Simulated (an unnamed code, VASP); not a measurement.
Two plane-wave programs on FeB17N18

```
Fe B N
1.0
     7.50492    0.00000    0.00000
    -3.75246    6.49945    0.00000
     0.00000    0.00000    7.36932
Fe B N
1 17 18
Direct
  0.22222 0.11111 0.75000
  0.22222 0.44444 0.75000
  0.22222 0.77778 0.75000
  0.55556 0.11111 0.75000
  0.55556 0.44444 0.75000
  0.55556 0.77778 0.75000
  0.88889 0.11111 0.75000
  0.88889 0.44444 0.75000
  0.88889 0.77778 0.75000
  0.11111 0.22222 0.25000
  0.11111 0.55556 0.25000
  0.11111 0.88889 0.25000
  0.44444 0.22222 0.25000
  0.44444 0.55556 0.25000
  0.44444 0.88889 0.25000
  0.77778 0.22222 0.25000
  0.77778 0.55556 0.25000
  0.77778 0.88889 0.25000
  0.00000 0.00000 0.75000
  0.00000 0.33333 0.75000
  0.00000 0.66667 0.75000
  0.33333 0.00000 0.75000
  0.33333 0.33333 0.75000
  0.33333 0.66667 0.75000
  0.66667 0.00000 0.75000
  0.66667 0.33333 0.75000
  0.66667 0.66667 0.75000
  0.00000 0.00000 0.25000
  0.00000 0.33333 0.25000
  0.00000 0.66667 0.25000
  0.33333 0.00000 0.25000
  0.33333 0.33333 0.25000
  0.33333 0.66667 0.25000
  0.66667 0.00000 0.25000
  0.66667 0.33333 0.25000
  0.66667 0.66667 0.25000
```

Alike in both runs: task electric field gradients; functional PBE; k mesh 3 × 3 × 3; occupations fermi-dirac, width 0.01 eV; collinear spin.

|  | VASP | unnamed code |
| --- | --- | --- |
| version | VASP 6.6.1 | unnamed code |
| potentials or method | VASP PAW PBE potentials, release 64 (Fe, B, N) | plane-wave PAW, scalar-relativistic |
| plane-wave cutoff (eV) | 520 | 420 |
| valence electrons in the cell | 149 | 157 |

|  | VASP | unnamed code | unnamed code less VASP |
| --- | --- | --- | --- |
| pressure (GPa) | 16.1 | 15.2 | -0.86 |
| traceless stress, the component that is largest in VASP (GPa) | -14.65 | -13.63 | +1.015 |
| rms of the force components (eV/Å) | 2.997 | 2.790 | -0.2076 |
| net moment per atom (μB) | 0.03 | 0.03 | 0.000 |
| size of the moment on the site where the two differ most (μB) | 0.62 | 0.50 | -0.116 |
| size of Vzz on the site where it differs most (V/Å²) | 2.6 | 194.9 | +192.31 |

Site moments also hang on the region over which each program counts them. Atom by atom the forces differ by 0.208 eV/Å (rms over components). One of these differences is far larger than is usual between the two programs; its cause wasn't traced. The functional is the same, so the differences come from potentials, cutoffs and numerics. VASP's potentials hold 149 valence electrons a cell and the unnamed code's 157, so a difference there can come from the potentials and not from the codes. The unnamed code's warnings: given moment on shells.

Time and hardware:

- unnamed code: 124 s of wall time on 1 thread of an Arm Neoverse V2, started by `dft run input.yaml --threads 1 --pin off --max-ram 3072MiB --backend cpu --events-out ev --progress --plain --runs-dir out`.

Each time is that of a single run on a host shared with other jobs, which can slow it. A time includes anything else that the run computed. The unnamed code was a development build.
